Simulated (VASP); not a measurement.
A run of VASP 6.6.1 is set up as follows.

The input INCAR:

```
PREC = Accurate
ENCUT = 400
EDIFF = 1E-6
ISMEAR = 0
SIGMA = 0.1
LREAL = F
LASPH = T
NELM = 120
ALGO = Normal
ISIF = 2
LWAVE = F
LCHARG = T
LDIPOL = T
IDIPOL = 3
DIPOL = 0.5 0.5 0.419
GGA = PE
IVDW = 12
LELF = T
LVHAR = T
LVACPOTAV = T
NBANDS = 31
GGA_COMPAT = F
NELMDL = -8
```

KPOINTS

```
regular mesh
0
Gamma
  12 12 1
```

Contents of POSCAR:

```
PtS2
1.0
    3.4284635896      0.0000000000      0.0000000000
   -1.7142317948      2.9691365645      0.0000000000
    0.0000000000      0.0000000000     23.1690059799
Pt S
2 4
Direct
    0.0000000000      0.0000000000      0.2553951387
    1.2222222222      0.7777777778      0.5823190903
    0.3333333333      0.6666666667      0.3165652854
    0.3333333333      0.6666666667      0.1942249920
    0.8888888889      0.1111111111      0.6434892370
    0.8888888889      0.1111111111      0.5211489436
```

Potentials or basis: VASP PAW PBE potentials, release 64 (Pt, S).

The run is started by

```bash
$ cat potpaw_PBE.64/Pt/POTCAR potpaw_PBE.64/S/POTCAR > POTCAR
$ mpirun -np 1 vasp_std > vasp.out
```

(1) What does it give for the dispersion energy per atom?

(2) What does it give for the band gap on the k mesh?

(3) Predict the largest force.

Results:

(1) -0.299 eV.

(2) zero (band 22 reaches 0.94 eV, above the bottom of band 23 at 0.30 eV).

(3) 0.050 eV/Å.

Caveat: spin-orbit coupling is left out, which moves the levels of the heavy elements.

The PBE+D3(BJ) single point behind this (6 atoms in its input) needed 4.4 min (wall time) on one MPI rank of Intel Xeon 6975P-C. The host was shared with other jobs.
